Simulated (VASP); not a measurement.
# Ni (Fm-3m) in VASP: single point with PBE

Aim: the single point of Ni with PBE.

Everything below comes from runs of VASP 6.6.1. Logs are shortened: lines on timing, memory, paths and dates and some standing lists are left out, and cuts for length are marked.

### 1 The cell of the first run

It takes space group Fm-3m (No. 225, cubic). The conventional cell has a = 3.536 Å, b = 3.536 Å, c = 3.536 Å, α = 90.00°, β = 90.00°, γ = 90.00°. Ni (site symmetry m-3m) has 12 Ni at 2.50 Å within 3.3 Å.

### 2 Single point, PBE, collinear spin, ferromagnetic start

File INCAR:

```
PREC = Accurate
ENCUT = 600
EDIFF = 1E-6
ISMEAR = -1
SIGMA = 0.1
LREAL = False
LASPH = True
NELM = 200
ALGO = Normal
ISIF = 2
LWAVE = False
LCHARG = False
ISPIN = 2
MAGMOM = 2
LORBIT = 11
LMAXMIX = 4
GGA = PE
NBANDS = 15
GGA_COMPAT = False
```

File KPOINTS:

```
regular mesh
0
Gamma
  13 13 13
```

File POSCAR:

```
Ni
1.0
    0.0000000000      1.7680500000      1.7680500000
    1.7680500000      0.0000000000      1.7680500000
    1.7680500000      1.7680500000      0.0000000000
Ni
1
Direct
    0.0000000000      0.0000000000      0.0000000000
```

Potentials or basis: VASP PAW PBE potentials, release 64 (Ni).

The run is started by

```console
$ cat potpaw_PBE.64/Ni/POTCAR > POTCAR
$ mpirun -np 1 vasp_std > vasp.out
```

OUTCAR:

```text
PREC = Accurate
   ENCUT = 600
   EDIFF = 1E-6
   ISMEAR = -1
   LREAL = False
   LASPH = True
   NELM = 200
   ISIF = 2
   ISPIN = 2
   LORBIT = 11
   GGA = PE

 ion  position               nearest neighbor table
   1  0.000  0.000  0.000-

  LATTYP: Found a face centered cubic cell.
 ALAT       =     3.5361000000

  Lattice vectors:

 A1 = (   0.0000000000,   1.7680500000,   1.7680500000)
 A2 = (   1.7680500000,   0.0000000000,   1.7680500000)
 A3 = (   1.7680500000,   1.7680500000,   0.0000000000)

Analysis of symmetry for initial positions (statically):
=====================================================================
 Subroutine PRICEL returns:
 Original cell was already a primitive cell.

 Routine SETGRP: Setting up the symmetry group for a
 face centered cubic supercell.

 Subroutine GETGRP returns: Found 48 space group operations
 (whereof 48 operations were pure point group operations)
 out of a pool of 48 trial point group operations.

The static configuration has the point symmetry O_h .

Analysis of symmetry for dynamics (positions and initial velocities):
=====================================================================
 Subroutine PRICEL returns:
 Original cell was already a primitive cell.

 Routine SETGRP: Setting up the symmetry group for a
 face centered cubic supercell.

 Subroutine GETGRP returns: Found 48 space group operations
 (whereof 48 operations were pure point group operations)
 out of a pool of 48 trial point group operations.

The dynamic configuration has the point symmetry O_h .

Analysis of structural, dynamic, and magnetic symmetry:
=====================================================================
 Subroutine PRICEL returns:
 Original cell was already a primitive cell.

 Routine SETGRP: Setting up the symmetry group for a
 face centered cubic supercell.

 Subroutine GETGRP returns: Found 48 space group operations
 (whereof 48 operations were pure point group operations)
 out of a pool of 48 trial point group operations.

The overall configuration has the point symmetry O_h .

 Subroutine INISYM returns: Found 48 space group operations
 (whereof 48 operations are pure point group operations),
 and found     1 'primitive' translations

----------------------------------------------------------------------------------------

                                     Primitive cell

  volume of cell :      11.0539

  direct lattice vectors                    reciprocal lattice vectors
     0.000000000  1.768050000  1.768050000    -0.282797432  0.282797432  0.282797432
     1.768050000  0.000000000  1.768050000     0.282797432 -0.282797432  0.282797432
     1.768050000  1.768050000  0.000000000     0.282797432  0.282797432 -0.282797432

  length of vectors
     2.500400289  2.500400289  2.500400289     0.489819521  0.489819521  0.489819521

  position of ions in fractional coordinates (direct lattice)
     0.000000000  0.000000000  0.000000000

  ion indices of the primitive-cell ions
   primitive index   ion index
                 1           1

----------------------------------------------------------------------------------------

 KPOINTS: regular mesh

Automatic generation of k-mesh.
 Grid dimensions read from file:
 generate k-points for:   13   13   13

 Generating k-lattice:

  Cartesian coordinates                     Fractional coordinates (reciprocal lattice)
    -0.021753649  0.021753649  0.021753649     0.076923077  0.000000000  0.000000000
     0.021753649 -0.021753649  0.021753649     0.000000000  0.076923077  0.000000000
     0.021753649  0.021753649 -0.021753649     0.000000000  0.000000000  0.076923077

  Length of vectors
     0.037678425  0.037678425  0.037678425

  Shift w.r.t. Gamma in fractional coordinates (k-lattice)
     0.000000000  0.000000000  0.000000000

 Subroutine IBZKPT returns following result:
 ===========================================

 Found     84 irreducible k-points:

 Following reciprocal coordinates:
            Coordinates               Weight
  0.000000  0.000000  0.000000      1.000000
  0.076923  0.000000  0.000000      8.000000
  0.153846  0.000000  0.000000      8.000000
  0.230769  0.000000  0.000000      8.000000
  0.307692  0.000000  0.000000      8.000000
  0.384615  0.000000  0.000000      8.000000
[... 16 lines left out ...]
  0.384615  0.153846  0.000000     24.000000
  0.461538  0.153846  0.000000     24.000000
 [... further k-points ...]
   k-points           NKPTS =     84   k-points in BZ     NKDIM =     84   number of bands    NBANDS=     15
   number of dos      NEDOS =    301   number of ions     NIONS =      1
   total plane-waves  NPLWV =   8000
   dimension x,y,z NGX =    20 NGY =   20 NGZ =   20
   dimension x,y,z NGXF=    40 NGYF=   40 NGZF=   40
   ions per type =               1
   NGX,Y,Z   is equivalent  to a cutoff of  13.30, 13.30, 13.30 a.u.
   NGXF,Y,Z  is equivalent  to a cutoff of  26.60, 26.60, 26.60 a.u.
 SYSTEM =  unknown system
   PREC   = accura    normal or accurate (medium, high low for compatibility)
   ISTART =      0    job   : 0-new  1-cont  2-samecut
   ICHARG =      2    charge: 1-file 2-atom 10-const
   ISPIN  =      2    spin polarized calculation?
   LNONCOLLINEAR =      F non collinear calculations
   LSORBIT =      F    spin-orbit coupling
   LASPH  =      T    aspherical Exc in radial PAW
   ENCUT  =  600.0 eV  44.10 Ry    6.64 a.u.   4.99  4.99  4.99*2*pi/ulx,y,z
   NELM   =    200;   NELMIN=  2; NELMDL= -5     # of ELM steps
   EDIFF  = 0.1E-05   stopping-criterion for ELM
   LREAL  =      F    real-space projection
   EDIFFG = 0.1E-04   stopping-criterion for IOM
   NSW    =      0    number of steps for IOM
   IBRION =     -1    ionic relax: 0-MD 1-quasi-New 2-CG
   NFREE  =      0    steps in history (QN), initial steepest desc. (CG)
   ISIF   =      2    stress and relaxation
   ISYM   =      2    0-nonsym 1-usesym 2-fastsym
   POTIM  = 0.5000    time-step for ionic-motion
   TEBEG  =    0.0;   TEEND  =   0.0 temperature during run
   PSTRESS=    0.0 pullay stress
   NELECT =      10.0000    total number of electrons
   NUPDOWN=      -1.0000    fix difference up-down
   EMIN   =  10.00;   EMAX   =-10.00  energy-range for DOS
   EFERMI =   0.00;   METHOD = LEGACY
   ISMEAR =    -1;   SIGMA  =   0.10  broadening in eV -4-tet -1-fermi 0-gaus
   EFERMI_NEDOS =   21; number of points for ismear=-14 and -15
   IALGO  =     38    algorithm
   IMIX   =      4    mixing-type and parameters
     AMIX     =   0.40;   BMIX     =  1.00
     AMIX_MAG =   1.60;   BMIX_MAG =  1.00
  volume/ion in A,a.u.               =      11.05        74.60
  Fermi-wavevector in a.u.,A,eV,Ry     =   1.583326  2.992052 34.108726  2.506921
  Thomas-Fermi vector in A             =   2.683113
   LORBIT       =     11    0 simple, 1 ext, 2 COOP (PROOUT), +10 PAW based schemes
   GGA     = PE    functional components
   LHFCALC =     F    Hartree Fock is set to
   AEXX    =    0.0000 exact exchange contribution
   IVDW    =     0    specifies the selected vdW correction
   LEPSILON=     F    determine dielectric tensor
   LRPA    =     F    only Hartree local field effects (RPA)
 spin polarized calculation
  energy-cutoff  :      600.00
  volume of cell :       11.05
 maximum number of plane-waves:       380
   NGX =  9   NGY =  9   NGZ =  9

 number of electron      10.0000010 magnetization       0.6211865

 Free energy of the ion-electron system (eV)
  ---------------------------------------------------
  ext. energy  EPLUGINS =         0.00000000
  ---------------------------------------------------
  free energy    TOTEN  =        -5.49817210 eV

  energy without entropy =       -5.44546714  energy(sigma->0) =       -5.47181962

 E-fermi :   9.1453     XC(G=0): -13.1620

 val. band max:        9.1303682581   @ k =   0.4615   0.3077   0.0769
 cond. band min:       9.1514495070   @ k =   0.3846   0.0769   0.0000
 fundamental gap:      0.0210812489
 Fermi energy:         9.1452982975

 spin component 1

 k-point     1 :       0.0000    0.0000    0.0000
  band No.  band energies     occupation
      1       0.2511      1.00000
      2       6.7721      1.00000
      3       6.7721      1.00000
      4       6.7721      1.00000
      5       7.9079      1.00000
      6       7.9079      1.00000
      7      32.7391      0.00000
      8      36.4751      0.00000
      9      36.4751      0.00000
     10      36.4751      0.00000
     11      39.3679      0.00000
     12      39.3679      0.00000
     13      39.3679      0.00000
     14      42.3674      0.00000
     15      48.4903      0.00000
[... 397 lines left out ...]
 k-point    24 :       0.4615    0.1538    0.0000
  band No.  band energies     occupation
      1       4.7463      1.00000
      2       6.3894      1.00000
      3       6.7959      1.00000
      4       7.1660      1.00000
      5       8.5784      0.99656
      6       9.9663      0.00027
      7      16.9281      0.00000
      8      27.7784      0.00000
      9      29.3909      0.00000
     10      31.5307      0.00000
     11      41.4509      0.00000
     12      41.6599      0.00000
     13      44.5527      0.00000
     14      47.8060      0.00000
     15      55.1578      0.00000

 [... further k-points ...]

 spin component 2

 k-point     1 :       0.0000    0.0000    0.0000
  band No.  band energies     occupation
      1       0.2200      1.00000
      2       7.5068      1.00000
      3       7.5068      1.00000
      4       7.5068      1.00000
      5       8.5029      0.99838
      6       8.5029      0.99838
      7      32.5820      0.00000
      8      36.4646      0.00000
      9      36.4646      0.00000
     10      36.4646      0.00000
     11      39.4675      0.00000
     12      39.4675      0.00000
     13      39.4675      0.00000
     14      42.2402      0.00000
     15      48.6786      0.00000
[... 397 lines left out ...]
 k-point    24 :       0.4615    0.1538    0.0000
  band No.  band energies     occupation
      1       5.1009      1.00000
      2       6.8200      1.00000
      3       7.3872      1.00000
      4       7.8007      1.00000
      5       9.3208      0.14743
      6      10.4234      0.00000
      7      17.1839      0.00000
      8      27.8106      0.00000
      9      29.4665      0.00000
     10      31.5779      0.00000
     11      41.4261      0.00000
     12      41.6888      0.00000
     13      44.6047      0.00000
     14      47.9665      0.00000
     15      56.5251      0.00000

 [... further k-points ...]

------------------------ aborting loop because EDIFF is reached ----------------------------------------

  FORCE on cell =-STRESS in cart. coord.  units (eV):
  Direction    XX          YY          ZZ          XY          YZ          ZX
  --------------------------------------------------------------------------------------
  -------------------------------------------------------------------------------------
  Total       -0.1849402     -0.1849402     -0.1849402      0.0000000     -0.0000000     -0.0000000
  in kB      -26.8057750    -26.8057750    -26.8057750      0.0000000     -0.0000000     -0.0000000
  external PRESSURE =     -26.8057750 kB  Pullay stress =       0.0000000 kB

 VOLUME and BASIS-vectors are now :
 -----------------------------------------------------------------------------
  energy-cutoff  :      600.00
  volume of cell :       11.05
      direct lattice vectors                 reciprocal lattice vectors
     0.000000000  1.768050000  1.768050000    -0.282797432  0.282797432  0.282797432
     1.768050000  0.000000000  1.768050000     0.282797432 -0.282797432  0.282797432
     1.768050000  1.768050000  0.000000000     0.282797432  0.282797432 -0.282797432

 POSITION                                       TOTAL-FORCE (eV/Angst)
 -----------------------------------------------------------------------------------
      0.00000      0.00000      0.00000        -0.000000     -0.000000     -0.000000
 -----------------------------------------------------------------------------------
    total drift:                                0.000000      0.000000      0.000000

  FREE ENERGIE OF THE ION-ELECTRON SYSTEM (eV)
  ---------------------------------------------------
  free  energy   TOTEN  =        -5.4981721023 eV

  energy  without entropy=       -5.4454671392  energy(sigma->0) =       -5.47181962

 total charge

# of ion       s       p       d       tot
------------------------------------------
    1        0.491   0.484   8.308   9.282

 magnetization (x)

# of ion       s       p       d       tot
------------------------------------------
    1       -0.006  -0.023   0.663   0.634
```

Wall time 33 s (1 thread of Intel Xeon 8481C, shared host); peak memory 0.15 GiB.

Results:

* Free energy: -5.4982 eV
* Pressure: -2.7 GPa
* Net moment: 0.62 μB per cell
* Site moments: Ni +0.63 μB
* Valence electrons inside the program's atomic spheres: Ni 9.28
